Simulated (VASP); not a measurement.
# N: single point with LDA

The system is N.

```xyz
1
Lattice="0.0000 1.5538 1.5538 1.5538 0.0000 1.5538 1.5538 1.5538 0.0000" Properties=species:S:1:pos:R:3 pbc="T T T"
N     0.0000    0.0000    0.0000
```

```yaml
Program: VASP 6.6.1
Task: single point
Functional: LDA
Potentials_or_basis: VASP PAW LDA potentials, release 64 (N)
Cutoff: 600 eV
k_mesh: 10 × 10 × 10
Occupations: gaussian, width 0.1 eV
Spin: collinear spin, ferromagnetic start
Starting_moments: "[1.0] μB"
```

- Pressure: -12.6 GPa
- Net moment: 0.00 μB per cell
- Valence electrons inside the program's atomic spheres: N 3.25

Levels at points of the mesh, in eV from the Fermi level:
Spin up:
| k point | band 1 | band 2 | band 3 | band 4 | band 5 | band 6 | band 7 |
| --- | --- | --- | --- | --- | --- | --- | --- |
| (0.00, 0.00, 0.00) | -20.08 | 4.00 | 4.00 | 4.00 | 23.59 | 31.79 | 31.79 |
| (0.50, 0.00, 0.00) | -13.13 | -8.33 | 2.81 | 2.81 | 22.18 | 26.47 | 29.29 |
| (0.50, 0.50, 0.00) | -10.53 | -6.85 | 0.06 | 0.06 | 14.88 | 18.47 | 32.15 |
Spin down:
| k point | band 1 | band 2 | band 3 | band 4 | band 5 |
| --- | --- | --- | --- | --- | --- |
| (0.00, 0.00, 0.00) | -20.08 | 4.00 | 4.00 | 4.00 | 23.59 |
| (0.50, 0.00, 0.00) | -13.13 | -8.33 | 2.82 | 2.82 | 22.19 |
| (0.50, 0.50, 0.00) | -10.53 | -6.85 | 0.07 | 0.07 | 14.88 |

Wall time 6.6 s on 1 thread of Intel Xeon 8481C (shared host), peak memory 0.11 GiB.

Caveat: the cell stands under tension.
